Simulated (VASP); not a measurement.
# Pb (P6/mmm) in VASP: notebook

Pb is run at these levels: r2SCAN; tasks: single point.

Program: VASP 6.6.1. These are calculated values, not measurements. Logs are shortened: lines on timing, memory, paths and dates and some standing lists are left out, and cuts for length are marked.

**1. The cell of the first run**

Symmetry: P6/mmm, No. 191, hexagonal system. Conventional cell: a = 5.676 Å, b = 5.676 Å, c = 3.361 Å, α = 90.00°, β = 90.00°, γ = 120.00°. Pb (site symmetry 6/mmm) has 14 Pb at 3.36 to 3.68 Å within 4.4 Å. Pb (site symmetry -6m2) has 11 Pb at 3.28 to 3.68 Å within 4.3 Å.

This isn't the form of Pb at room conditions, which is fcc.

**2. Single point, r2SCAN**

File POSCAR:

```
Pb
1.0
    5.6764903380      0.0000000000      0.0000000000
   -2.8382451690      4.9159848371      0.0000000000
    0.0000000000      0.0000000000      3.3612690341
Pb
3
Direct
    0.0000000000      0.0000000000      0.0000000000
    0.3333333333      0.6666666667      0.5000000000
    0.6666666667      0.3333333333      0.5000000000
```

File INCAR.step1:

```
PREC     = Accurate       # precision mode
ENCUT    = 520            # plane-wave cutoff, eV
ISMEAR   = 0              # smearing method
SIGMA    = 0.1            # smearing width, eV
LREAL    = F              # projectors in reciprocal space
LASPH    = T              # aspherical terms in the spheres
NELM     = 80             # most SCF steps
NBANDS   = 28             # bands
GGA      = PE             # functional
ALGO     = Normal         # electronic algorithm
EDIFF    = 1E-4           # SCF threshold, eV
LWAVE    = T              # write WAVECAR
LCHARG   = F              # write CHGCAR
```

File INCAR.step2:

```
PREC     = Accurate       # precision mode
ENCUT    = 520            # plane-wave cutoff, eV
EDIFF    = 1E-6           # SCF threshold, eV
ISMEAR   = 0              # smearing method
SIGMA    = 0.1            # smearing width, eV
LREAL    = F              # projectors in reciprocal space
LASPH    = T              # aspherical terms in the spheres
NELM     = 80             # most SCF steps
ALGO     = Normal         # electronic algorithm
ISIF     = 2              # what is computed and relaxed
LWAVE    = F              # write WAVECAR
LCHARG   = F              # write CHGCAR
METAGGA  = R2SCAN         # meta-GGA
LMIXTAU  = T            
NBANDS   = 28             # bands
ISTART   = 1
```

File KPOINTS:

```
Automatic mesh
0
Gamma
  3 3 6
```

Potentials or basis: VASP PAW PBE potentials, release 64 (Pb_d).

The run is started by

```bash
cat potpaw_PBE.64/Pb_d/POTCAR > POTCAR
cp INCAR.step1 INCAR
mpirun -np 1 vasp_std > vasp.out
cp INCAR.step2 INCAR
mpirun -np 1 vasp_std > vasp.out
```

OUTCAR:

```text
PREC = Accurate
   ENCUT = 520
   EDIFF = 1E-6
   ISMEAR = 0
   LREAL = F
   LASPH = T
   NELM = 80
   ISIF = 2
   METAGGA = R2SCAN
   ISTART = 1

 ion  position               nearest neighbor table
   1  0.000  0.000  0.000-   2 3.68   3 3.68   2 3.68   3 3.68   3 3.68   3 3.68   2 3.68   2 3.68
                             3 3.68   3 3.68   2 3.68   2 3.68
   2  0.333  0.667  0.500-   3 3.28   3 3.28   3 3.28   1 3.68   1 3.68   1 3.68   1 3.68   1 3.68
                             1 3.68
   3  0.667  0.333  0.500-   2 3.28   2 3.28   2 3.28   1 3.68   1 3.68   1 3.68   1 3.68   1 3.68
                             1 3.68

  LATTYP: Found a hexagonal cell.
 ALAT       =     5.6764903380
 C/A-ratio  =     0.5921385987

  Lattice vectors:

 A1 = (   5.6764903380,   0.0000000000,   0.0000000000)
 A2 = (  -2.8382451690,   4.9159848371,   0.0000000000)
 A3 = (   0.0000000000,   0.0000000000,   3.3612690341)

Analysis of symmetry for initial positions (statically):
=====================================================================
 Subroutine PRICEL returns:
 Original cell was already a primitive cell.

 Routine SETGRP: Setting up the symmetry group for a
 hexagonal supercell.

 Subroutine GETGRP returns: Found 24 space group operations
 (whereof 24 operations were pure point group operations)
 out of a pool of 24 trial point group operations.

The static configuration has the point symmetry D_6h.

Analysis of symmetry for dynamics (positions and initial velocities):
=====================================================================
 Subroutine PRICEL returns:
 Original cell was already a primitive cell.

 Routine SETGRP: Setting up the symmetry group for a
 hexagonal supercell.

 Subroutine GETGRP returns: Found 24 space group operations
 (whereof 24 operations were pure point group operations)
 out of a pool of 24 trial point group operations.

The dynamic configuration has the point symmetry D_6h.

 Subroutine INISYM returns: Found 24 space group operations
 (whereof 24 operations are pure point group operations),
 and found     1 'primitive' translations

----------------------------------------------------------------------------------------

                                     Primitive cell

  volume of cell :      93.7980

[... 73 lines left out ...]
   LSORBIT =      F    spin-orbit coupling
   LASPH  =      T    aspherical Exc in radial PAW
   ENCUT  =  520.0 eV  38.22 Ry    6.18 a.u.  10.55 10.55  6.25*2*pi/ulx,y,z
   NELM   =     80;   NELMIN=  2; NELMDL=  0     # of ELM steps
   EDIFF  = 0.1E-05   stopping-criterion for ELM
   LREAL  =      F    real-space projection
   EDIFFG = 0.1E-04   stopping-criterion for IOM
   NSW    =      0    number of steps for IOM
   IBRION =     -1    ionic relax: 0-MD 1-quasi-New 2-CG
   NFREE  =      0    steps in history (QN), initial steepest desc. (CG)
   ISIF   =      2    stress and relaxation
   ISYM   =      2    0-nonsym 1-usesym 2-fastsym
   POTIM  = 0.5000    time-step for ionic-motion
   TEBEG  =    0.0;   TEEND  =   0.0 temperature during run
   PSTRESS=    0.0 pullay stress
   NELECT =      42.0000    total number of electrons
   NUPDOWN=      -1.0000    fix difference up-down
   EMIN   =  10.00;   EMAX   =-10.00  energy-range for DOS
   EFERMI =   0.00;   METHOD = LEGACY
   ISMEAR =     0;   SIGMA  =   0.10  broadening in eV -4-tet -1-fermi 0-gaus
   EFERMI_NEDOS =   21; number of points for ismear=-14 and -15
   IALGO  =     38    algorithm
   IMIX   =      4    mixing-type and parameters
     AMIX     =   0.40;   BMIX     =  1.00
     AMIX_MAG =   1.60;   BMIX_MAG =  1.00
  volume/ion in A,a.u.               =      31.27       210.99
  Fermi-wavevector in a.u.,A,eV,Ry     =   1.252449  2.366785 21.342484  1.568628
  Thomas-Fermi vector in A             =   2.386349
   LORBIT       =      0    0 simple, 1 ext, 2 COOP (PROOUT), +10 PAW based schemes
   METAGGA = R2SCAN    functional components
   LHFCALC =     F    Hartree Fock is set to
   AEXX    =    0.0000 exact exchange contribution
   IVDW    =     0    specifies the selected vdW correction
   LEPSILON=     F    determine dielectric tensor
   LRPA    =     F    only Hartree local field effects (RPA)
 non-spin polarized calculation
 Gauss-broadening in eV      SIGMA  =   0.10
  energy-cutoff  :      520.00
  volume of cell :       93.80
 maximum number of plane-waves:      2545
 NGX is ok and might be reduce to    42

 number of electron      41.9999993 magnetization

 Free energy of the ion-electron system (eV)
  ---------------------------------------------------
  ext. energy  EPLUGINS =         0.00000000
  ---------------------------------------------------
  free energy    TOTEN  =      -168.92739510 eV

  energy without entropy =     -168.91740834  energy(sigma->0) =     -168.92240172

 E-fermi :   7.1260     XC(G=0): -10.7442

 val. band max:        6.5511603753   @ k =   0.0000   0.0000   0.5000
 cond. band min:       7.1736889125   @ k =   0.3333   0.0000   0.3333
 fundamental gap:      0.6225285372
 Fermi energy:         7.1259952847

 k-point     1 :       0.0000    0.0000    0.0000
  band No.  band energies     occupation
      1     -11.0803      2.00000
      2     -10.9529      2.00000
      3     -10.8533      2.00000
      4     -10.8533      2.00000
      5     -10.8020      2.00000
      6     -10.7889      2.00000
[... 361 lines left out ...]
     27      12.7530      0.00000
     28      14.0827      0.00000

------------------------ aborting loop because EDIFF is reached ----------------------------------------

  FORCE on cell =-STRESS in cart. coord.  units (eV):
  Direction    XX          YY          ZZ          XY          YZ          ZX
  --------------------------------------------------------------------------------------
  -------------------------------------------------------------------------------------
  Total       -0.0172063     -0.0172063      0.0027509      0.0000000      0.0000000      0.0000000
  in kB       -0.2939039     -0.2939039      0.0469885      0.0000000      0.0000000      0.0000000
  external PRESSURE =      -0.1802731 kB  Pullay stress =       0.0000000 kB

 VOLUME and BASIS-vectors are now :
 -----------------------------------------------------------------------------
  energy-cutoff  :      520.00
  volume of cell :       93.80
      direct lattice vectors                 reciprocal lattice vectors
     5.676490338  0.000000000  0.000000000     0.176165190  0.101709020  0.000000000
    -2.838245169  4.915984837  0.000000000     0.000000000  0.203418040  0.000000000
     0.000000000  0.000000000  3.361269034     0.000000000  0.000000000  0.297506683

 POSITION                                       TOTAL-FORCE (eV/Angst)
 -----------------------------------------------------------------------------------
      0.00000      0.00000      0.00000         0.000000      0.000000      0.000000
     -0.00000      3.27732      1.68063        -0.000000      0.000000      0.000000
      2.83825      1.63866      1.68063         0.000000     -0.000000      0.000000
 -----------------------------------------------------------------------------------
    total drift:                                0.000000      0.000000     -0.000000

  FREE ENERGIE OF THE ION-ELECTRON SYSTEM (eV)
  ---------------------------------------------------
  free  energy   TOTEN  =      -168.9273950975 eV

  energy  without entropy=     -168.9174083431  energy(sigma->0) =     -168.92240172
```

OUTCAR.step1:

```text
PREC = Accurate
   ENCUT = 520
   ISMEAR = 0
   LREAL = F
[... 587 lines left out ...]
      0.00000      0.00000      0.00000        -0.000000      0.000000      0.000000
     -0.00000      3.27732      1.68063        -0.000000     -0.000000      0.000000
      2.83825      1.63866      1.68063         0.000000     -0.000000     -0.000000
 -----------------------------------------------------------------------------------
    total drift:                                0.000000      0.000000     -0.000000

  FREE ENERGIE OF THE ION-ELECTRON SYSTEM (eV)
  ---------------------------------------------------
  free  energy   TOTEN  =       -10.7417952541 eV

  energy  without entropy=      -10.7318084998  energy(sigma->0) =      -10.73680188
```

OSZICAR.step1:

```text
N       E                     dE             d eps       ncg     rms          rms(c)
DAV:   1     0.485306800683E+03    0.48531E+03   -0.20583E+04   672   0.181E+03
DAV:   2     0.301069997202E+02   -0.45520E+03   -0.44762E+03   676   0.467E+02
DAV:   3    -0.921695169304E+01   -0.39324E+02   -0.38829E+02   812   0.176E+02
DAV:   4    -0.107137998661E+02   -0.14968E+01   -0.14960E+01   812   0.393E+01
DAV:   5    -0.107779215689E+02   -0.64122E-01   -0.64120E-01   868   0.708E+00    0.957E-01
DAV:   6    -0.107481524016E+02    0.29769E-01   -0.75064E-02   944   0.420E+00    0.491E-01
DAV:   7    -0.107418500691E+02    0.63023E-02   -0.53620E-02   884   0.275E+00    0.178E-01
DAV:   8    -0.107417930299E+02    0.57039E-04   -0.65653E-03   812   0.156E+00    0.791E-02
DAV:   9    -0.107417952541E+02   -0.22242E-05   -0.47931E-04   656   0.499E-01
   1 F= -.10741795E+02 E0= -.10736802E+02  d E =-.998675E-02
```

It took 2.2 min on 1 thread of Intel Xeon Platinum 8259CL at 2.50GHz (Skylake/Cascade Lake), shared host; peak memory 0.22 GiB.

Results:

```
Free energy            : -168.9274 eV
Pressure               : 0.0 GPa
Band gap on the k mesh : zero (bands 21 and 22 overlap by 3.38 eV)
```

Caveat: the k points lie up to 0.43 Å⁻¹ apart, too coarse for converged energies and pressures of a metal; the PAW data sets were made with another functional, which shifts forces and pressure a little; spin-orbit coupling is left out, which moves the levels of the heavy elements.

**3. Single point, r2SCAN**

This run uses another cell than the first one, of 30.91 Å³/atom.

File POSCAR:

```
Pb
1.0
    5.6614912332      0.0000000000      0.0000000000
   -2.8307456166      4.9029952312      0.0000000000
    0.0000000000      0.0000000000      3.3408499971
Pb
3
Direct
    0.0000000000      0.0000000000      0.0000000000
    0.3333333333      0.6666666667      0.5000000000
    0.6666666667      0.3333333333      0.5000000000
```

File INCAR.step1:

```
PREC = Accurate
ENCUT = 520
ISMEAR = 0
SIGMA = 0.1
LREAL = False
LASPH = True
NELM = 80
NBANDS = 28
GGA = PE
ALGO = Normal
EDIFF = 1E-4
LWAVE = True
LCHARG = False
```

File INCAR.step2:

```
PREC = Accurate
ENCUT = 520
EDIFF = 1E-6
ISMEAR = 0
SIGMA = 0.1
LREAL = False
LASPH = True
NELM = 80
ALGO = Normal
ISIF = 2
LWAVE = False
LCHARG = False
METAGGA = R2SCAN
LMIXTAU = True
NBANDS = 28
ISTART = 1
```

File KPOINTS:

```
regular mesh
0
Gamma
  6 6 6
```

Potentials or basis: VASP PAW PBE potentials, release 64 (Pb_d).

The run is started by

```bash
cat potpaw_PBE.64/Pb_d/POTCAR > POTCAR
cp INCAR.step1 INCAR
mpirun -np 1 vasp_std > vasp.out
cp INCAR.step2 INCAR
mpirun -np 1 vasp_std > vasp.out
```

Wall time 5.2 min (1 thread of Intel Xeon Platinum 8259CL at 2.50GHz (Skylake/Cascade Lake), shared host); peak memory 0.25 GiB.

The run converged. Its results:

```
Free energy            : -168.7467 eV
Pressure               : 0.1 GPa
Band gap on the k mesh : zero (bands 21 and 22 overlap by 3.44 eV)
```

Levels at points of the mesh, in eV from the Fermi level:
| k point | band 18 | band 19 | band 20 | band 21 | band 22 | band 23 | band 24 | band 25 |
| --- | --- | --- | --- | --- | --- | --- | --- | --- |
| (0.00, 0.00, 0.00) | -7.57 | -2.30 | -2.30 | -2.16 | -2.16 | 3.50 | 7.53 | 7.53 |
| (0.50, 0.00, 0.00) | -8.42 | -4.23 | 0.38 | 0.49 | 2.83 | 3.13 | 3.84 | 5.36 |
| (0.00, 0.00, 0.50) | -5.39 | -2.37 | -1.52 | -0.58 | -0.36 | -0.36 | 1.02 | 1.02 |
| (0.50, 0.00, 0.50) | -7.30 | -3.71 | -2.97 | -1.76 | -1.19 | 0.65 | 3.09 | 3.90 |

Caveat: the PAW data sets were made with another functional, which shifts forces and pressure a little; spin-orbit coupling is left out, which moves the levels of the heavy elements.

**4. Single point, r2SCAN**

This run uses another cell than the first one, of 36.08 Å³/atom.

File POSCAR:

```
Pb
1.0
    5.8856341892      0.0000000000      0.0000000000
   -2.9428170946      5.0971087252      0.0000000000
    0.0000000000      0.0000000000      3.6081496551
Pb
3
Direct
    0.0000000000      0.0000000000      0.0000000000
    0.3333333333      0.6666666667      0.5000000000
    0.6666666667      0.3333333333      0.5000000000
```

File INCAR.step1:

```
  PREC = Accurate
  ENCUT = 520
  ISMEAR = 0
  SIGMA = 0.1
  LREAL = F
  LASPH = T
  NELM = 80
  NBANDS = 28
  GGA = PE
  ALGO = Normal
  EDIFF = 1E-4
  LWAVE = T
  LCHARG = F
```

File INCAR.step2:

```
  PREC = Accurate
  ENCUT = 520
  EDIFF = 1E-6
  ISMEAR = 0
  SIGMA = 0.1
  LREAL = F
  LASPH = T
  NELM = 80
  ALGO = Normal
  ISIF = 2
  LWAVE = F
  LCHARG = F
  METAGGA = R2SCAN
  LMIXTAU = T
  NBANDS = 28
  ISTART = 1
```

File KPOINTS:

```
Automatic mesh
0
Gamma
  6 6 6
```

Potentials or basis: VASP PAW PBE potentials, release 64 (Pb_d).

The run is started by

```bash
cat potpaw_PBE.64/Pb_d/POTCAR > POTCAR
cp INCAR.step1 INCAR
mpirun -np 1 vasp_std > vasp.out
cp INCAR.step2 INCAR
mpirun -np 1 vasp_std > vasp.out
```

OUTCAR:

```text
PREC = Accurate
   ENCUT = 520
   EDIFF = 1E-6
   ISMEAR = 0
   LREAL = F
   LASPH = T
   NELM = 80
   ISIF = 2
   METAGGA = R2SCAN
   ISTART = 1

 ion  position               nearest neighbor table
   1  0.000  0.000  0.000-   2 3.85   3 3.85   2 3.85   3 3.85   2 3.85   2 3.85   3 3.85   3 3.85
                             3 3.85   3 3.85   2 3.85   2 3.85
   2  0.333  0.667  0.500-   3 3.40   3 3.40   3 3.40   1 3.85   1 3.85   1 3.85   1 3.85   1 3.85
                             1 3.85
   3  0.667  0.333  0.500-   2 3.40   2 3.40   2 3.40   1 3.85   1 3.85   1 3.85   1 3.85   1 3.85
[... 945 lines left out ...]
  Direction    XX          YY          ZZ          XY          YZ          ZX
  --------------------------------------------------------------------------------------
  -------------------------------------------------------------------------------------
  Total       -2.8348388     -2.8348388     -3.9299893     -0.0000000      0.0000000     -0.0000000
  in kB      -41.9601699    -41.9601699    -58.1701586     -0.0000000      0.0000000     -0.0000000
  external PRESSURE =     -47.3634995 kB  Pullay stress =       0.0000000 kB

 VOLUME and BASIS-vectors are now :
 -----------------------------------------------------------------------------
  energy-cutoff  :      520.00
  volume of cell :      108.24
      direct lattice vectors                 reciprocal lattice vectors
     5.885634189  0.000000000  0.000000000     0.169905225  0.098094827  0.000000000
    -2.942817095  5.097108725  0.000000000     0.000000000  0.196189655  0.000000000
     0.000000000  0.000000000  3.608149655     0.000000000  0.000000000  0.277150367

 POSITION                                       TOTAL-FORCE (eV/Angst)
 -----------------------------------------------------------------------------------
      0.00000      0.00000      0.00000         0.000000      0.000000      0.000000
     -0.00000      3.39807      1.80407         0.000000     -0.000000      0.000000
      2.94282      1.69904      1.80407        -0.000000      0.000000     -0.000000
 -----------------------------------------------------------------------------------
    total drift:                               -0.000000      0.000000     -0.000000

  FREE ENERGIE OF THE ION-ELECTRON SYSTEM (eV)
  ---------------------------------------------------
  free  energy   TOTEN  =      -168.4715301462 eV

  energy  without entropy=     -168.4604518226  energy(sigma->0) =     -168.46599098
```

OUTCAR.step1:

```text
PREC = Accurate
   ENCUT = 520
   ISMEAR = 0
   LREAL = F
[... 974 lines left out ...]
      0.00000      0.00000      0.00000        -0.000000      0.000000      0.000000
     -0.00000      3.39807      1.80407        -0.000000      0.000000     -0.000000
      2.94282      1.69904      1.80407         0.000000     -0.000000      0.000000
 -----------------------------------------------------------------------------------
    total drift:                               -0.000000      0.000000     -0.000000

  FREE ENERGIE OF THE ION-ELECTRON SYSTEM (eV)
  ---------------------------------------------------
  free  energy   TOTEN  =       -10.3891412658 eV

  energy  without entropy=      -10.3760934421  energy(sigma->0) =      -10.38261735
```

It took 5 min on 1 thread of Intel Xeon Platinum 8259CL at 2.50GHz (Skylake/Cascade Lake), shared host; peak memory 0.28 GiB.

What came out:

* Free energy: -168.4715 eV
* Pressure: -4.7 GPa
* Band gap on the k mesh: zero (bands 21 and 22 overlap by 2.74 eV)

Caveat: the cell stands under tension; the PAW data sets were made with another functional, which shifts forces and pressure a little; spin-orbit coupling is left out, which moves the levels of the heavy elements.

**5. The runs side by side**

```tsv
cell	k mesh	gap on the mesh (eV)	pressure (GPa)
a = 5.676, b = 5.676, c = 3.361 Å, angles 90.0, 90.0, 120.0°, 3 atoms	3 × 3 × 6	none	0.0
a = 5.661, b = 5.661, c = 3.341 Å, angles 90.0, 90.0, 120.0°, 3 atoms	6 × 6 × 6	none	0.1
a = 5.886, b = 5.886, c = 3.608 Å, angles 90.0, 90.0, 120.0°, 3 atoms	6 × 6 × 6	none	-4.7
```

Alike in all rows: task single point; level r2SCAN; potentials or basis VASP PAW PBE potentials, release 64 (Pb_d); no spin polarisation; cutoff (eV) 520; smearing gaussian 0.1 eV.

Caveats: some runs use coarse meshes; the PAW data sets were made with another functional, which shifts forces and pressure a little; spin-orbit coupling is left out, which moves the levels of the heavy elements; the cell stands under tension (at least some runs).

Absolute energies hang on the potentials; compare differences alone.

The gap in the log of VASP goes by the Fermi energy; the results here count the filled bands.